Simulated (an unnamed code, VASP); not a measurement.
Zn4S3O: VASP beside the unnamed code

Contents of INCAR:

```
ALGO     = Normal         # electronic algorithm
EDIFF    = 1E-7           # SCF threshold, eV
EDIFFG   = -0.04          # ionic threshold
ENCUT    = 600            # plane-wave cutoff, eV
GGA      = PE             # functional
GGA_COMPAT= F            
IBRION   = 2              # ionic algorithm
ISIF     = 3              # what is computed and relaxed
ISMEAR   = 0              # smearing method
LASPH    = T              # aspherical terms in the spheres
LCHARG   = F              # write CHGCAR
LREAL    = F              # projectors in reciprocal space
LWAVE    = F              # write WAVECAR
NELM     = 120            # most SCF steps
NELMIN   = 4            
NSW      = 90             # ionic steps
PREC     = Accurate       # precision mode
SIGMA    = 0.1            # smearing width, eV
```

Contents of KPOINTS:

```
k-points
0
Gamma
  6 6 2
```

POSCAR

```
Zn4S3O
1.0
    3.6586814900      0.0000000000      0.0000000000
    0.0000000000      3.6586814900      0.0000000000
    0.0000000000      0.0000000000     10.3483139500
Zn S O
4 3 1
Direct
    0.5000000000      0.0000000000      0.6250000000
    0.0000000000      0.5000000000      0.8750000000
    0.5000000000      0.0000000000      0.1250000000
    0.0000000000      0.5000000000      0.3750000000
    0.0000000000      0.0000000000      0.7500000000
    0.5000000000      0.5000000000      0.0000000000
    0.0000000000      0.0000000000      0.2500000000
    0.5000000000      0.5000000000      0.5000000000
```

Input for the unnamed code:

```yaml
crystal:
  lattice:
    - [3.65868149, 0.0, 0.0]
    - [0.0, 3.65868149, 0.0]
    - [0.0, 0.0, 10.34831395]
  atoms:
    - { symbol: Zn, position: [0.5, 0.0, 0.625] }
    - { symbol: Zn, position: [0.0, 0.5, 0.875] }
    - { symbol: Zn, position: [0.5, 0.0, 0.125] }
    - { symbol: Zn, position: [0.0, 0.5, 0.375] }
    - { symbol: S, position: [0.0, 0.0, 0.75] }
    - { symbol: S, position: [0.5, 0.5, 0.0] }
    - { symbol: S, position: [0.0, 0.0, 0.25] }
    - { symbol: O, position: [0.5, 0.5, 0.5] }
basis:
  ecutwfc: 420
kpoints:
  mp_grid: { grid: [6, 6, 2] }
hamiltonian:
  xc: pbe
scf:
  occupations: { method: gaussian, width: 0.1 }
  lower_state_search: "off"
output:
  forces: true
  stress: true
  eigenvalues: true
relax:
  adjacent_minimum: "off"
  f_tol: 0.04
  max_steps: 70
  cell: { stress_tol: 0.4 }
```

Alike in both runs: task relaxation of cell and atoms; functional PBE; k mesh 6 × 6 × 2; occupations gaussian, width 0.1 eV; no spin polarisation.

```csv
,VASP,unnamed code
version,VASP 6.6.1,unnamed code
potentials or method,"VASP PAW PBE potentials, release 64 (Zn, S, O)","scalar-relativistic, plane waves, PAW"
plane-wave cutoff (eV),600,420
valence electrons in the cell,72,72
```

|  | VASP | unnamed code | unnamed code less VASP |
| --- | --- | --- | --- |
| gap on the k mesh at the Fermi level, each at its own relaxed structure (eV) | 1.32 | 1.32 | -0.003 |
| relaxed volume (Å³/atom) | 17.95 | 17.89 | -0.055 |
| relaxed length of the cell vector where the two differ most in proportion (Å) | 3.732 | 3.722 | -0.0102 |

Cost of the runs:

- unnamed code: 19 s of wall time on 1 thread of an AMD EPYC 9R45 (Zen 5), started by `dft run input.yaml --threads 1 --pin off --max-ram 2560MiB --backend cpu --events-out ev --progress --plain --runs-dir out`.

Each time is that of a single run on a shared host, so it is rough. The unnamed code's time covers its whole relaxation, of 5 steps. The unnamed code was a development build. These times show the scale of the cost.
